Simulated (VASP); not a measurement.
# InGaAs2: relaxation of cell and atoms with PBEsol

Crystal: InGaAs2.

```
CELL_PARAMETERS angstrom
-5.88266 5.88266 0.00000
-5.88449 -0.00184 5.87400
0.00184 5.88449 5.87400
ATOMIC_POSITIONS crystal
In 0.99927 0.00073 0.00073
In 0.49927 0.00073 0.00073
In 0.00005 0.49891 0.00098
In 0.50005 0.00098 0.49891
Ga 0.00016 0.99995 0.49972
Ga 0.50016 0.49972 0.99995
Ga 0.99986 0.50014 0.50014
Ga 0.49986 0.50014 0.50014
As 0.88481 0.86525 0.38486
As 0.36508 0.86525 0.38486
As 0.87047 0.37027 0.38880
As 0.88030 0.88013 0.85928
As 0.37047 0.38880 0.37027
As 0.38030 0.85928 0.88013
As 0.86508 0.38486 0.86525
As 0.38481 0.38486 0.86525
```

- Program: VASP 6.6.1
- Task: relaxation of cell and atoms
- Functional: PBEsol
- Potentials or basis: VASP PAW PBE potentials, release 64 (In_d, Ga_d, As)
- Cutoff: 600 eV
- k mesh: 6 × 6 × 6
- Occupations: gaussian, width 0.03 eV
- Spin: no spin polarisation
- Further INCAR settings: ALGO = Normal; EDIFF = 1e-07; IBRION = 2; EDIFFG = -0.005; NSW = 90; ISIF = 3

The relaxed volume is 25.43 Å³/atom and the relaxed cell is a = 8.318 Å, b = 8.315 Å, c = 8.315 Å, α = 60.10°, β = 59.99°, γ = 59.99°. The space group after relaxing (to 0.1 Å) is Ima2 (No. 46), the energy gained by relaxing is 0.0 meV/atom and the ionic steps are 4. The pressure after relaxing is 0.0 GPa. The largest force after relaxing is 0.003 eV/Å. The band gap on the k mesh is 0.02 eV.

Forces on the atoms (eV/Å):
```
In   0.000  0.000  0.002
In   0.000  0.000  0.002
In   0.000  0.000  0.003
In   0.000  0.000  0.003
Ga   0.000  0.000  0.000
Ga   0.000  0.000  0.000
Ga   0.000  0.000  0.000
Ga   0.000  0.000  0.000
As   0.001  0.000 -0.001
As   0.000  0.001 -0.001
As   0.000  0.000 -0.001
As  -0.001 -0.001 -0.002
As   0.000  0.000 -0.001
As   0.001  0.001 -0.002
As  -0.001  0.000 -0.001
As   0.000 -0.001 -0.001
```

Final structure:
```
CELL_PARAMETERS angstrom
-5.88176 5.88176 0.00000
-5.88521 -0.00345 5.87365
0.00345 5.88521 5.87365
ATOMIC_POSITIONS crystal
In 0.99930 0.00070 0.00070
In 0.49930 0.00070 0.00070
In 0.00003 0.49896 0.00097
In 0.50003 0.00097 0.49896
Ga 0.00015 0.00000 0.49969
Ga 0.50015 0.49969 0.00000
Ga 0.99988 0.50012 0.50012
Ga 0.49988 0.50012 0.50012
As 0.88477 0.86520 0.38493
As 0.36510 0.86520 0.38493
As 0.87044 0.37027 0.38884
As 0.88031 0.88010 0.85927
As 0.37044 0.38884 0.37027
As 0.38031 0.85927 0.88010
As 0.86510 0.38493 0.86520
As 0.38477 0.38493 0.86520
```

Levels at points of the mesh, in eV from the valence-band top:
| k point | band 70 | band 71 | band 72 | band 73 | band 74 | band 75 |
| --- | --- | --- | --- | --- | --- | --- |
| (0.00, 0.00, 0.00) | -0.25 | -0.08 | 0.00 | 0.02 | 0.58 | 0.78 |
| (0.50, 0.00, 0.00) | -0.65 | -0.56 | -0.56 | 1.09 | 1.09 | 2.01 |
| (0.00, 0.50, 0.00) | -0.75 | -0.47 | -0.46 | 0.83 | 1.40 | 1.90 |
| (0.50, 0.50, 0.00) | -1.16 | -1.02 | -0.86 | 1.84 | 1.89 | 2.32 |
| (0.00, 0.50, 0.50) | -1.13 | -1.13 | -0.89 | 1.83 | 2.02 | 2.50 |

Wall time 43 min on 4 MPI ranks on Intel(R) Xeon(R) Platinum 8488C (Sapphire Rapids) (shared host), peak memory 1.8 GiB a rank.

Caveat: the PAW data sets were made with another functional, which shifts forces and pressure a little; spin-orbit coupling is left out, which moves the levels of the heavy elements.
